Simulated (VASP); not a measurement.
# In3B2H3 (Pm-3m) in VASP: a series of runs

Runs on In3B2H3. Level: PBE. Tasks: relaxation of cell and atoms.

Program: VASP 6.6.1. These are calculated values, not measurements. Logs are shortened: lines on timing, memory, paths and dates and some standing lists are left out, and cuts for length are marked.

## (1) The cell of the first run

The structure is cubic, space group Pm-3m (No. 221). The conventional cell has a = 4.883 Å, b = 4.883 Å, c = 4.883 Å, α = 90.00°, β = 90.00°, γ = 90.00°. Within 3.2 Å of In (site symmetry 4/mmm) lie 2 B at 2.44 Å and 4 H at 2.44 Å. Within 3.2 Å of B (site symmetry m-3m) lie 6 H at 2.44 Å. Within 3.2 Å of B (site symmetry m-3m) lie 6 In at 2.44 Å. H (site symmetry 4/mmm) has 4 In at 2.44 Å and 2 B at 2.44 Å within 3.2 Å.

The cell was generated, and may not be a known phase.

## (2) Relaxation of cell and atoms, PBE

INCAR reads:

```
PREC = Accurate
ENCUT = 500
EDIFF = 1E-7
ISMEAR = 0
SIGMA = 0.15
LREAL = False
LASPH = True
NELM = 120
ALGO = Normal
ISIF = 3
LWAVE = False
LCHARG = False
GGA = PE
IBRION = 2
NSW = 36
EDIFFG = -0.08
GGA_COMPAT = False
NELMIN = 4
```

KPOINTS reads:

```
Automatic mesh
0
Gamma
  3 3 3
```

POSCAR reads:

```
In3B2H3
1.0
    4.8834374900      0.0000000000      0.0000000000
    0.0000000000      4.8834374900      0.0000000000
    0.0000000000      0.0000000000      4.8834374900
In B H
3 2 3
Direct
    0.0000000000      0.5000000000      0.5000000000
    0.5000000000      0.0000000000      0.5000000000
    0.5000000000      0.5000000000      0.0000000000
    0.0000000000      0.0000000000      0.0000000000
    0.5000000000      0.5000000000      0.5000000000
    0.5000000000      0.0000000000      0.0000000000
    0.0000000000      0.5000000000      0.0000000000
    0.0000000000      0.0000000000      0.5000000000
```

Potentials or basis: VASP PAW PBE potentials, release 64 (In_d, B, H).

The run is started by

```bash
$ cat potpaw_PBE.64/In_d/POTCAR potpaw_PBE.64/B/POTCAR potpaw_PBE.64/H/POTCAR > POTCAR
$ mpirun -np 1 vasp_std > vasp.out
```

OUTCAR:

```text
PREC = Accurate
   ENCUT = 500
   EDIFF = 1E-7
   ISMEAR = 0
   LREAL = False
   LASPH = True
   NELM = 120
   ISIF = 3
   GGA = PE
   IBRION = 2
   NSW = 36
   EDIFFG = -0.08
   NELMIN = 4

 ion  position               nearest neighbor table
   1  0.000  0.500  0.500-   5 2.44   7 2.44   8 2.44   7 2.44   8 2.44   5 2.44   3 3.45   2 3.45
                             2 3.45   2 3.45   3 3.45   3 3.45   3 3.45   2 3.45
   2  0.500  0.000  0.500-   5 2.44   6 2.44   8 2.44   6 2.44   5 2.44   8 2.44   3 3.45   1 3.45
                             3 3.45   1 3.45   3 3.45   1 3.45   3 3.45   1 3.45
   3  0.500  0.500  0.000-   5 2.44   6 2.44   7 2.44   5 2.44   6 2.44   7 2.44   2 3.45   2 3.45
                             2 3.45   1 3.45   2 3.45   1 3.45   1 3.45   1 3.45
   4  0.000  0.000  0.000-
   5  0.500  0.500  0.500-   1 2.44   2 2.44   3 2.44   3 2.44   2 2.44   1 2.44
   6  0.500  0.000  0.000-   2 2.44   3 2.44   2 2.44   3 2.44
   7  0.000  0.500  0.000-   1 2.44   3 2.44   1 2.44   3 2.44
   8  0.000  0.000  0.500-   1 2.44   2 2.44   1 2.44   2 2.44

  LATTYP: Found a simple cubic cell.
 ALAT       =     4.8834374900

  Lattice vectors:

 A1 = (   4.8834374900,   0.0000000000,   0.0000000000)
 A2 = (   0.0000000000,   4.8834374900,   0.0000000000)
 A3 = (   0.0000000000,   0.0000000000,   4.8834374900)

Analysis of symmetry for initial positions (statically):
=====================================================================
 Subroutine PRICEL returns:
 Original cell was already a primitive cell.

 Routine SETGRP: Setting up the symmetry group for a
 simple cubic supercell.

 Subroutine GETGRP returns: Found 48 space group operations
 (whereof 48 operations were pure point group operations)
 out of a pool of 48 trial point group operations.

The static configuration has the point symmetry O_h .

Analysis of symmetry for dynamics (positions and initial velocities):
=====================================================================
 Subroutine PRICEL returns:
 Original cell was already a primitive cell.

 Routine SETGRP: Setting up the symmetry group for a
 simple cubic supercell.

 Subroutine GETGRP returns: Found 48 space group operations
 (whereof 48 operations were pure point group operations)
 out of a pool of 48 trial point group operations.

The dynamic configuration has the point symmetry O_h .

 Subroutine INISYM returns: Found 48 space group operations
 (whereof 48 operations are pure point group operations),
 and found     1 'primitive' translations

----------------------------------------------------------------------------------------

                                     Primitive cell

  volume of cell :     116.4600

  direct lattice vectors                    reciprocal lattice vectors
     4.883437490  0.000000000  0.000000000     0.204773789  0.000000000  0.000000000
     0.000000000  4.883437490  0.000000000     0.000000000  0.204773789  0.000000000
     0.000000000  0.000000000  4.883437490     0.000000000  0.000000000  0.204773789

  length of vectors
     4.883437490  4.883437490  4.883437490     0.204773789  0.204773789  0.204773789

  position of ions in fractional coordinates (direct lattice)
     0.000000000  0.500000000  0.500000000
     0.500000000  0.000000000  0.500000000
     0.500000000  0.500000000  0.000000000
     0.000000000  0.000000000  0.000000000
     0.500000000  0.500000000  0.500000000
     0.500000000  0.000000000  0.000000000
     0.000000000  0.500000000  0.000000000
     0.000000000  0.000000000  0.500000000

  ion indices of the primitive-cell ions
   primitive index   ion index
                 1           1
                 2           2
                 3           3
                 4           4
                 5           5
                 6           6
                 7           7
                 8           8

----------------------------------------------------------------------------------------

 KPOINTS: Automatic mesh

Automatic generation of k-mesh.
 Grid dimensions read from file:
 generate k-points for:    3    3    3

 Generating k-lattice:

  Cartesian coordinates                     Fractional coordinates (reciprocal lattice)
     0.068257930  0.000000000  0.000000000     0.333333333  0.000000000  0.000000000
     0.000000000  0.068257930  0.000000000     0.000000000  0.333333333  0.000000000
     0.000000000  0.000000000  0.068257930     0.000000000  0.000000000  0.333333333

  Length of vectors
     0.068257930  0.068257930  0.068257930

  Shift w.r.t. Gamma in fractional coordinates (k-lattice)
     0.000000000  0.000000000  0.000000000

 Subroutine IBZKPT returns following result:
 ===========================================

 Found      4 irreducible k-points:

 Following reciprocal coordinates:
            Coordinates               Weight
  0.000000  0.000000  0.000000      1.000000
  0.333333  0.000000  0.000000      6.000000
  0.333333  0.333333  0.000000     12.000000
  0.333333  0.333333  0.333333      8.000000
   k-points           NKPTS =      4   k-points in BZ     NKDIM =      4   number of bands    NBANDS=     29
   number of dos      NEDOS =    301   number of ions     NIONS =      8
   total plane-waves  NPLWV =  46656
   dimension x,y,z NGX =    36 NGY =   36 NGZ =   36
   dimension x,y,z NGXF=    72 NGYF=   72 NGZF=   72
   ions per type =               3   2   3
   NGX,Y,Z   is equivalent  to a cutoff of  12.26, 12.26, 12.26 a.u.
   NGXF,Y,Z  is equivalent  to a cutoff of  24.51, 24.51, 24.51 a.u.
 SYSTEM =  unknown system
   PREC   = accura    normal or accurate (medium, high low for compatibility)
   ISTART =      0    job   : 0-new  1-cont  2-samecut
   ICHARG =      2    charge: 1-file 2-atom 10-const
   ISPIN  =      1    spin polarized calculation?
   LNONCOLLINEAR =      F non collinear calculations
   LSORBIT =      F    spin-orbit coupling
   LASPH  =      T    aspherical Exc in radial PAW
   ENCUT  =  500.0 eV  36.75 Ry    6.06 a.u.   8.90  8.90  8.90*2*pi/ulx,y,z
   NELM   =    120;   NELMIN=  4; NELMDL= -5     # of ELM steps
   EDIFF  = 0.1E-06   stopping-criterion for ELM
   LREAL  =      F    real-space projection
   EDIFFG = -.8E-01   stopping-criterion for IOM
   NSW    =     36    number of steps for IOM
   IBRION =      2    ionic relax: 0-MD 1-quasi-New 2-CG
   NFREE  =      1    steps in history (QN), initial steepest desc. (CG)
   ISIF   =      3    stress and relaxation
   ISYM   =      2    0-nonsym 1-usesym 2-fastsym
   POTIM  = 0.5000    time-step for ionic-motion
   TEBEG  =    0.0;   TEEND  =   0.0 temperature during run
   PSTRESS=    0.0 pullay stress
   NELECT =      48.0000    total number of electrons
   NUPDOWN=      -1.0000    fix difference up-down
   EMIN   =  10.00;   EMAX   =-10.00  energy-range for DOS
   EFERMI =   0.00;   METHOD = LEGACY
   ISMEAR =     0;   SIGMA  =   0.15  broadening in eV -4-tet -1-fermi 0-gaus
   EFERMI_NEDOS =   21; number of points for ismear=-14 and -15
   IALGO  =     38    algorithm
   IMIX   =      4    mixing-type and parameters
     AMIX     =   0.40;   BMIX     =  1.00
     AMIX_MAG =   1.60;   BMIX_MAG =  1.00
  volume/ion in A,a.u.               =      14.56        98.24
  Fermi-wavevector in a.u.,A,eV,Ry     =   1.218324  2.302299 20.195323  1.484314
  Thomas-Fermi vector in A             =   2.353615
   LORBIT       =      0    0 simple, 1 ext, 2 COOP (PROOUT), +10 PAW based schemes
   GGA     = PE    functional components
   LHFCALC =     F    Hartree Fock is set to
   AEXX    =    0.0000 exact exchange contribution
   IVDW    =     0    specifies the selected vdW correction
   LEPSILON=     F    determine dielectric tensor
   LRPA    =     F    only Hartree local field effects (RPA)
 conjugate gradient relaxation of ions
 non-spin polarized calculation
 Gauss-broadening in eV      SIGMA  =   0.15
  energy-cutoff  :      500.00
  volume of cell :      116.46
 maximum number of plane-waves:      2974
 NGX is ok and might be reduce to    36

--------------------------------------- Ionic step        1  -------------------------------------------

 number of electron      47.9999962 magnetization

 Free energy of the ion-electron system (eV)
  ---------------------------------------------------
  ext. energy  EPLUGINS =         0.00000000
  ---------------------------------------------------
  free energy    TOTEN  =       -23.09732459 eV

  energy without entropy =      -23.03158852  energy(sigma->0) =      -23.06445656

------------------------ aborting loop because EDIFF is reached ----------------------------------------

  FORCE on cell =-STRESS in cart. coord.  units (eV):
  Direction    XX          YY          ZZ          XY          YZ          ZX
  --------------------------------------------------------------------------------------
  -------------------------------------------------------------------------------------
  Total       -2.4168558     -2.4168558     -2.4168558      0.0000000      0.0000000      0.0000000
  in kB      -33.2494473    -33.2494473    -33.2494473      0.0000000      0.0000000      0.0000000
  external PRESSURE =     -33.2494473 kB  Pullay stress =       0.0000000 kB
[... 69 lines left out ...]
  energy  without entropy=      -23.1004761871  energy(sigma->0) =      -23.13584419

--------------------------------------- Ionic step        3  -------------------------------------------

 number of electron      48.0000042 magnetization

 Free energy of the ion-electron system (eV)
  ---------------------------------------------------
  ext. energy  EPLUGINS =         0.00000000
  ---------------------------------------------------
  free energy    TOTEN  =       -23.18238004 eV

  energy without entropy =      -23.10843156  energy(sigma->0) =      -23.14540580

 E-fermi :   6.0901     XC(G=0): -10.3197

 val. band max:        5.9906092598   @ k =   0.3333   0.3333   0.0000
 cond. band min:       6.1305987677   @ k =   0.3333   0.3333   0.0000
 fundamental gap:      0.1399895079
 Fermi energy:         6.0900919087

 k-point     1 :       0.0000    0.0000    0.0000
  band No.  band energies     occupation
      1      -8.9098      2.00000
      2      -8.5487      2.00000
      3      -8.5487      2.00000
      4      -8.5487      2.00000
      5      -8.5321      2.00000
      6      -8.5321      2.00000
[... 152 lines left out ...]
  FREE ENERGIE OF THE ION-ELECTRON SYSTEM (eV)
  ---------------------------------------------------
  free  energy   TOTEN  =       -23.1823800384 eV

  energy  without entropy=      -23.1084315603  energy(sigma->0) =      -23.14540580

 reached required accuracy - stopping structural energy minimisation
```

It took 86 s on 1 thread of Intel Xeon 8259CL, shared host; peak memory 0.21 GiB.

Results:

- Free energy: -23.1824 eV
- Relaxed volume: 13.61 Å³/atom
- Relaxed cell: a = 4.776 Å, b = 4.776 Å, c = 4.776 Å, α = 90.00°, β = 90.00°, γ = 90.00°
- Space group after relaxing (to 0.1 Å): Pm-3m (No. 221)
- Energy gained by relaxing: 10.6 meV/atom
- Ionic steps: 3
- Pressure after relaxing: -0.1 GPa
- Band gap on the k mesh: zero (bands 24 and 25 overlap by 2.03 eV)

Step by step:
```tsv
step	energy change (eV)	largest force (eV/Å)	pressure (GPa)	volume (Å³)
1	0.0000	0.0000	-3.32	116.46
2	-0.0739	0.0000	-1.30	111.44
3	-0.0851	0.0000	-0.08	108.92
```

Final structure:
```xyz
8
Lattice="4.7756 0.0000 0.0000 0.0000 4.7756 0.0000 0.0000 0.0000 4.7756" Properties=species:S:1:pos:R:3 pbc="T T T"
In    0.0000    2.3878    2.3878
In    2.3878    0.0000    2.3878
In    2.3878    2.3878    0.0000
B     0.0000    0.0000    0.0000
B     2.3878    2.3878    2.3878
H     2.3878    0.0000    0.0000
H     0.0000    2.3878    0.0000
H     0.0000    0.0000    2.3878
```

Caveat: the k points lie up to 0.44 Å⁻¹ apart in the final cell, too coarse for converged energies and pressures of a metal; spin-orbit coupling is left out, which moves the levels of the heavy elements.

(Continued in part 2 of 2.)

The gap in the log of VASP goes by the Fermi energy; the results here count the filled bands.